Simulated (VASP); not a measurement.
# PbO (P4/nmm) in VASP: notebook, part 2 of 2

VASP 6.6.1. Earlier steps stand in the parts before.

### 4 Single point, HSE06

This run uses another cell than the first one, of 19.81 Å³/atom.

POSCAR

```
PbO
1.0
    3.9804038992      0.0000000000      0.0000000000
    0.0000000000      3.9804038992      0.0000000000
    0.0000000000      0.0000000000      5.0009130541
Pb O
2 2
Direct
    0.0000000000      0.5000000000      0.2366325577
    0.5000000000      0.0000000000      0.7633674423
    0.0000000000      0.0000000000      0.0000000000
    0.5000000000      0.5000000000      0.0000000000
```

INCAR.step1

```
SYSTEM = PbO
  PREC = Accurate
  ENCUT = 520
  EDIFF = 1E-5
  ISMEAR = 0
  SIGMA = 0.01
  LREAL = .False.
  LASPH = .True.
  NELM = 100
  ALGO = Normal
  ISIF = 2
  LWAVE = .True.
  LCHARG = .False.
  NBANDS = 28
  GGA = PE
  KPAR = 4
```

INCAR.step2

```
SYSTEM = PbO
  PREC = Accurate
  ENCUT = 520
  EDIFF = 1E-6
  ISMEAR = 0
  SIGMA = 0.01
  LREAL = .False.
  LASPH = .True.
  NELM = 100
  ALGO = Normal
  ISIF = 2
  LWAVE = .False.
  LCHARG = .False.
  GGA = PE
  LHFCALC = .True.
  HFSCREEN = 0.2079
  PRECFOCK = Normal
  NBANDS = 28
  ISTART = 1
  KPAR = 4
```

KPOINTS

```
regular mesh
0
Gamma
  4 4 4
  0 0 0
```

Potentials or basis: VASP PAW PBE potentials, release 64 (Pb_d, O).

Run with:

```
$ cat potpaw_PBE.64/Pb_d/POTCAR potpaw_PBE.64/O/POTCAR > POTCAR
$ cp INCAR.step1 INCAR
$ mpirun -np 4 vasp_std > vasp.out
$ cp INCAR.step2 INCAR
$ mpirun -np 4 vasp_std > vasp.out
```

OUTCAR:

```text
SYSTEM = PbO
   PREC = Accurate
   ENCUT = 520
   EDIFF = 1E-6
   ISMEAR = 0
   LREAL = .False.
   LASPH = .True.
   NELM = 100
   ISIF = 2
   GGA = PE
   LHFCALC = .True.
   HFSCREEN = 0.2079
   PRECFOCK = Normal
   ISTART = 1

 ion  position               nearest neighbor table
   1  0.000  0.500  0.237-   3 2.32   4 2.32   3 2.32   4 2.32   2 3.68   2 3.68   2 3.68   2 3.68
                             2 3.85   2 3.85   2 3.85   2 3.85
   2  0.500  0.000  0.763-   3 2.32   4 2.32   4 2.32   3 2.32   1 3.68   1 3.68   1 3.68   1 3.68
                             1 3.85   1 3.85   1 3.85   1 3.85
   3  0.000  0.000  0.000-   1 2.32   2 2.32   1 2.32   2 2.32
   4  0.500  0.500  0.000-   1 2.32   2 2.32   2 2.32   1 2.32

  LATTYP: Found a simple tetragonal cell.
 ALAT       =     3.9804038992
 C/A-ratio  =     1.2563833171

  Lattice vectors:

 A1 = (   3.9804038992,   0.0000000000,   0.0000000000)
 A2 = (   0.0000000000,   3.9804038992,   0.0000000000)
 A3 = (   0.0000000000,   0.0000000000,   5.0009130541)

[... 178 lines left out ...]
  free energy    TOTEN  =       -26.45840470 eV

  energy without entropy =      -26.45840470  energy(sigma->0) =      -26.45840470

 E-fermi :   4.7130     XC(G=0):  -8.1399

 val. band max:        4.6540860303   @ k =   0.0000   0.0000   0.0000
 cond. band min:       6.5483902735   @ k =   0.5000   0.5000   0.0000
 fundamental gap:      1.8943042432
 Fermi energy:         4.7130253517

 k-point     1 :       0.0000    0.0000    0.0000
  band No.  band energies     occupation
      1     -15.8465      2.00000
      2     -15.1855      2.00000
      3     -12.9251      2.00000
      4     -12.9251      2.00000
      5     -12.8568      2.00000
      6     -12.8447      2.00000
[... 547 lines left out ...]
     27      16.9700      0.00000
     28      16.9700      0.00000

------------------------ aborting loop because EDIFF is reached ----------------------------------------

  FORCE on cell =-STRESS in cart. coord.  units (eV):
  Direction    XX          YY          ZZ          XY          YZ          ZX
  --------------------------------------------------------------------------------------
  -------------------------------------------------------------------------------------
  Total        0.3279291      0.3279291      0.4386480      0.0000000     -0.0000000      0.0000000
  in kB        6.6311209      6.6311209      8.8699908      0.0000000     -0.0000000      0.0000000
  external PRESSURE =       7.3774109 kB  Pullay stress =       0.0000000 kB

 VOLUME and BASIS-vectors are now :
 -----------------------------------------------------------------------------
  energy-cutoff  :      520.00
  volume of cell :       79.23
      direct lattice vectors                 reciprocal lattice vectors
     3.980403899  0.000000000  0.000000000     0.251230786  0.000000000  0.000000000
     0.000000000  3.980403899  0.000000000     0.000000000  0.251230786  0.000000000
     0.000000000  0.000000000  5.000913054     0.000000000  0.000000000  0.199963485

 POSITION                                       TOTAL-FORCE (eV/Angst)
 -----------------------------------------------------------------------------------
      0.00000      1.99020      1.18338         0.000000      0.000000     -0.203386
      1.99020      0.00000      3.81753         0.000000     -0.000000      0.203386
      0.00000      0.00000      0.00000         0.000000     -0.000000      0.000000
      1.99020      1.99020      0.00000        -0.000000     -0.000000      0.000000
 -----------------------------------------------------------------------------------
    total drift:                                0.000000      0.000002     -0.000006

  FREE ENERGIE OF THE ION-ELECTRON SYSTEM (eV)
  ---------------------------------------------------
  free  energy   TOTEN  =       -26.4584046998 eV

  energy  without entropy=      -26.4584046998  energy(sigma->0) =      -26.45840470
```

OUTCAR.step1:

```text
SYSTEM = PbO
   PREC = Accurate
   ENCUT = 520
   EDIFF = 1E-5
   ISMEAR = 0
   LREAL = .False.
   LASPH = .True.
   NELM = 100
[... 782 lines left out ...]
      1.99020      0.00000      3.81753         0.000000     -0.000000     -0.397391
      0.00000      0.00000      0.00000         0.000000     -0.000000      0.000000
      1.99020      1.99020      0.00000         0.000000      0.000000      0.000000
 -----------------------------------------------------------------------------------
    total drift:                                0.000000      0.000000      0.000000

  FREE ENERGIE OF THE ION-ELECTRON SYSTEM (eV)
  ---------------------------------------------------
  free  energy   TOTEN  =       -21.4118492160 eV

  energy  without entropy=      -21.4118492160  energy(sigma->0) =      -21.41184922
```

Wall time 21 min (4 MPI ranks of Intel Xeon Platinum 8259CL at 2.50GHz (Skylake/Cascade Lake), shared host); peak memory 0.32 GiB.

What came out:

```yaml
Free_energy: -26.4584 eV
Pressure: 0.7 GPa
Largest_force: 0.203 eV/Å
Band_gap_on_the_k_mesh: 1.89 eV (least direct gap 3.26 eV)
```

Forces in eV/Å, atoms in the order of the input:
```
Pb   0.000  0.000 -0.203
Pb   0.000  0.000  0.203
O    0.000  0.000  0.000
O    0.000  0.000  0.000
```

Levels at points of the mesh, in eV from the valence-band top:
```
           k point  band 16  band 17  band 18  band 19  band 20  band 21  band 22  band 23  band 24  band 25
(0.00, 0.00, 0.00)    -4.98    -2.23    -2.18    -2.18     0.00     3.26     6.47     6.62     6.62     7.75
(0.50, 0.00, 0.00)    -3.78    -3.64    -3.64    -1.90    -1.90     4.27     4.27     7.77     7.77     7.81
(0.50, 0.50, 0.00)    -4.06    -1.81    -1.81    -1.50    -1.50     1.89     1.89     6.20     6.20     9.19
(0.00, 0.00, 0.50)    -4.35    -2.28    -2.21    -2.21    -1.22     2.80     4.88     4.88     5.07     9.82
(0.50, 0.00, 0.50)    -4.25    -3.60    -3.60    -1.22    -1.22     3.91     3.91     7.37     7.37     8.57
(0.50, 0.50, 0.50)    -4.50    -2.44    -2.44    -1.50    -1.50     4.25     4.25     5.77     5.77     6.86
```

Caveat: the PAW data sets were made with another functional, which shifts forces and pressure a little; spin-orbit coupling is left out, which moves the levels of the heavy elements. A k mesh can miss the band edges.

### 5 Single point, PBE0

This run uses another cell than the first one, of 19.81 Å³/atom.

POSCAR is that of step 4.

INCAR.step1

```
SYSTEM = PbO
ALGO = Normal
EDIFF = 1E-5
ENCUT = 520
GGA = PE
ISIF = 2
ISMEAR = 0
KPAR = 4
LASPH = .TRUE.
LCHARG = .FALSE.
LREAL = .FALSE.
LWAVE = .TRUE.
NBANDS = 28
NELM = 60
PREC = Accurate
SIGMA = 0.01
```

INCAR.step2

```
SYSTEM = PbO
AEXX = 0.25
ALGO = Normal
EDIFF = 1E-7
ENCUT = 520
GGA = PE
ISIF = 2
ISMEAR = 0
ISTART = 1
KPAR = 4
LASPH = .TRUE.
LCHARG = .FALSE.
LHFCALC = .TRUE.
LREAL = .FALSE.
LWAVE = .FALSE.
NBANDS = 28
NELM = 60
PREC = Accurate
PRECFOCK = Normal
SIGMA = 0.01
```

KPOINTS

```
k-points
0
G
  4 4 4
  0 0 0
```

Run with:

```
$ cat potpaw_PBE.64/Pb_d/POTCAR potpaw_PBE.64/O/POTCAR > POTCAR
$ cp INCAR.step1 INCAR
$ mpirun -np 4 vasp_std > vasp.out
$ cp INCAR.step2 INCAR
$ mpirun -np 4 vasp_std > vasp.out
```

Run time: 44 min. Hardware: 4 MPI ranks of Intel Xeon Platinum 8259CL at 2.50GHz (Skylake/Cascade Lake), shared host; peak memory 0.23 GiB.

It converged, with:

| Property | Result |
| --- | --- |
| Free energy | -28.6018 eV |
| Pressure | 0.7 GPa |
| Largest force | 0.200 eV/Å |
| Band gap on the k mesh | 2.58 eV (least direct gap 3.96 eV) |

Forces in eV/Å, atoms in the order of the input:
```
Pb   0.000  0.000 -0.200
Pb   0.000  0.000  0.200
O    0.000  0.000  0.000
O    0.000  0.000  0.000
```

Stress tensor (GPa, compression positive):
```
0.61 0.00 0.00
0.00 0.61 0.00
0.00 0.00 0.82
```

Levels at points of the mesh, in eV from the valence-band top:
```tsv
k point	band 18	band 19	band 20	band 21	band 22	band 23
(0.00, 0.00, 0.00)	-2.22	-2.22	0.00	3.96	7.19	7.35
(0.50, 0.00, 0.00)	-3.68	-1.94	-1.94	4.98	4.98	8.51
(0.50, 0.50, 0.00)	-1.83	-1.54	-1.54	2.58	2.58	6.90
(0.00, 0.00, 0.50)	-2.24	-2.24	-1.26	3.50	5.59	5.59
(0.50, 0.00, 0.50)	-3.65	-1.24	-1.24	4.62	4.62	8.10
(0.50, 0.50, 0.50)	-2.48	-1.54	-1.54	4.96	4.96	6.50
```

Caveat: the PAW data sets were made with another functional, which shifts forces and pressure a little; spin-orbit coupling is left out, which moves the levels of the heavy elements.

### 6 Overview

```csv
task,level,potentials or basis,cell,k mesh,cutoff (eV),smearing,grid for exact exchange (PRECFOCK),share of exact exchange,screening parameter,gap on the mesh (eV),pressure (GPa),largest force (eV/Å)
relaxation of cell and atoms,r2SCAN+rVV10,"VASP PAW PBE potentials, release 64 (Pb_d, O)","relaxed from a = 4.034, b = 4.034, c = 4.994 Å, 4 atoms, atomic positions A",6 × 6 × 6,600,fermi-dirac 0.02 eV,-,-,-,1.48,0.0,-
single point,LDA,"VASP PAW LDA potentials, release 64 (Pb_d, O_h)","a = 3.980, b = 3.980, c = 5.001 Å, 4 atoms, atomic positions B",6 × 6 × 6,1340,gaussian 0.01 eV,-,-,-,1.18,-2.0,0.19
single point,HSE06,"VASP PAW PBE potentials, release 64 (Pb_d, O)","a = 3.980, b = 3.980, c = 5.001 Å, 4 atoms, atomic positions B",4 × 4 × 4,520,gaussian 0.01 eV,Normal,0.25,0.2079 1/Å,1.89,0.7,0.20
single point,PBE0,"VASP PAW PBE potentials, release 64 (Pb_d, O)","a = 3.980, b = 3.980, c = 5.001 Å, 4 atoms, atomic positions B",4 × 4 × 4,520,gaussian 0.01 eV,Normal,0.25,-,2.58,0.7,0.20
```

Alike in all rows: no spin polarisation.

Caveats: spin-orbit coupling is left out, which moves the levels of the heavy elements; the PAW data sets were made with another functional, which shifts forces and pressure a little (at least some runs).

Absolute energies hang on the potentials; compare differences alone.
